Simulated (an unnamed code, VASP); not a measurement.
Mg4Se: VASP beside the unnamed code

The input INCAR:

```
SYSTEM = Mg4Se
PREC = Accurate ; ENCUT = 600
EDIFF = 1E-6 ; ISMEAR = 0
SIGMA = 0.1 ; LREAL = .False.
LASPH = .True. ; NELM = 80
ALGO = Normal ; ISIF = 3
LWAVE = .False. ; LCHARG = .False.
GGA = PE ; IBRION = 2
NSW = 90 ; EDIFFG = -0.04
```

The input KPOINTS:

```
Automatic mesh
0
Gamma
  6 6 4
  0 0 0
```

POSCAR

```
Mg4Se
1.0
    4.5564401000      0.0000000000      0.0000000000
   -2.2782200500      3.9459928800      0.0000000000
    0.0000000000      0.0000000000      6.3932558100
Mg Se
4 1
Direct
    0.3333333300      0.6666666700      0.0000000000
    0.6666666700      0.3333333300      0.0000000000
    0.0000000000      0.0000000000      0.8352945100
    0.0000000000      0.0000000000      0.1647054900
    0.0000000000      0.0000000000      0.5000000000
```

Input for the unnamed code:

```yaml
crystal:
  lattice:
    - [4.5564401, 0.0, 0.0]
    - [-2.27822005, 3.94599288, 0.0]
    - [0.0, 0.0, 6.39325581]
  atoms:
    - { symbol: Mg, position: [0.33333333, 0.66666667, 0.0] }
    - { symbol: Mg, position: [0.66666667, 0.33333333, 0.0] }
    - { symbol: Mg, position: [0.0, 0.0, 0.83529451] }
    - { symbol: Mg, position: [0.0, 0.0, 0.16470549] }
    - { symbol: Se, position: [0.0, 0.0, 0.5] }
basis:
  ecutwfc: 420
kpoints:
  mp_grid: { grid: [6, 6, 4] }
hamiltonian:
  xc: pbe
scf:
  occupations: { method: gaussian, width: 0.1 }
  lower_state_search: "off"
output:
  forces: true
  stress: true
  eigenvalues: true
relax:
  adjacent_minimum: "off"
  f_tol: 0.04
  max_steps: 70
  cell: { stress_tol: 0.4 }
```

Alike in both runs: task relaxation of cell and atoms; functional PBE; k mesh 6 × 6 × 4; occupations gaussian, width 0.1 eV; no spin polarisation.

|  | VASP | unnamed code |
| --- | --- | --- |
| version | VASP 6.6.1 | unnamed code |
| potentials or method | VASP PAW PBE potentials, release 64 (Mg, Se), cutoff 600 eV | scalar-relativistic, plane waves, PAW |
| valence electrons in the cell | 14 | 56 |

|  | VASP | unnamed code | unnamed code less VASP |
| --- | --- | --- | --- |
| gap on the k mesh at the Fermi level, each at its own relaxed structure (eV) | none | none | - |
| relaxed volume (Å³/atom) | 34.99 | 35.09 | +0.099 |
| relaxed cell length with the largest relative difference (Å) | 5.152 | 5.159 | +0.0067 |

A gap of «none» marks a metal or a gap that the smearing closes. VASP's potentials hold 14 valence electrons a cell and the unnamed code's 56, so a difference there can come from the potentials and not from the codes.

Noted on VASP's run: the volume moved by over 15 %.

Run times:

|  | VASP | unnamed code |
| --- | --- | --- |
| wall time | not given | 50 s |
| run on | 1 core | 1 thread |
| processor | Intel Xeon Platinum 8488C (Sapphire Rapids) | Arm Neoverse V2 |
| launch command | `mpirun -np 1 vasp_std > vasp.out` | `dft run input.yaml --threads 1 --pin off --max-ram 2560MiB --backend cpu --events-out ev --progress --plain --runs-dir out` |

Each run was timed once on a shared host, so it is rough. The unnamed code's time covers its whole relaxation, of 9 steps. The unnamed code was a development build.
